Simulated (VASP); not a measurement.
Wanted: the native input for a VASP 6.6.1 run.

* Task: single point
* Functional: PBE
* Potentials or basis: VASP PAW PBE potentials, release 64 (H, Rh_pv)
* Cutoff: 500 eV
* k mesh: 4 × 4 × 6
* Occupations: gaussian, width 0.1 eV
* Spin: no spin polarisation
* Dipole correction: no
* Further INCAR settings: ALGO = Normal; EDIFF = 1e-06; NBANDS = 17

The structure of H3Rh lies in POSCAR:

```
H3Rh
1.0
    2.8404974681      0.0000000000      0.0000000000
    0.0000000000      2.8404974681      0.0000000000
    0.0000000000      0.0000000000      2.8411600540
H Rh
3 1
Direct
    0.5000000000      0.5000000000      0.0000000000
    0.5000000000      0.0000000000      0.5000000000
    0.0000000000      0.5000000000      0.5000000000
    0.0000000000      0.0000000000      0.0000000000
```

The cell was generated, and may not be a known phase.

The input as run:

INCAR

```
  PREC = Accurate
  ENCUT = 500
  EDIFF = 1E-6
  ISMEAR = 0
  SIGMA = 0.1
  LREAL = F
  LASPH = T
  NELM = 120
  ALGO = Normal
  ISIF = 2
  LWAVE = F
  LCHARG = F
  GGA = PE
  NBANDS = 17
  GGA_COMPAT = F
```

KPOINTS

```
regular mesh
0
Gamma
  4 4 6
```

Potentials or basis: VASP PAW PBE potentials, release 64 (H, Rh_pv).

Run with:

```console
$ cat potpaw_PBE.64/H/POTCAR potpaw_PBE.64/Rh_pv/POTCAR > POTCAR
$ mpirun -np 1 vasp_std > vasp.out
```

It gave:

```yaml
Pressure: -0.2 GPa
Band_gap_on_the_k_mesh: zero (bands 9 and 10 overlap by 4.76 eV)
```

Caveat: the k points lie up to 0.55 Å⁻¹ apart, too coarse for converged energies and pressures of a metal.

Run time: 16 s on 1 thread of Intel Xeon 8259CL, with other jobs on the host, peak memory 0.14 GiB.
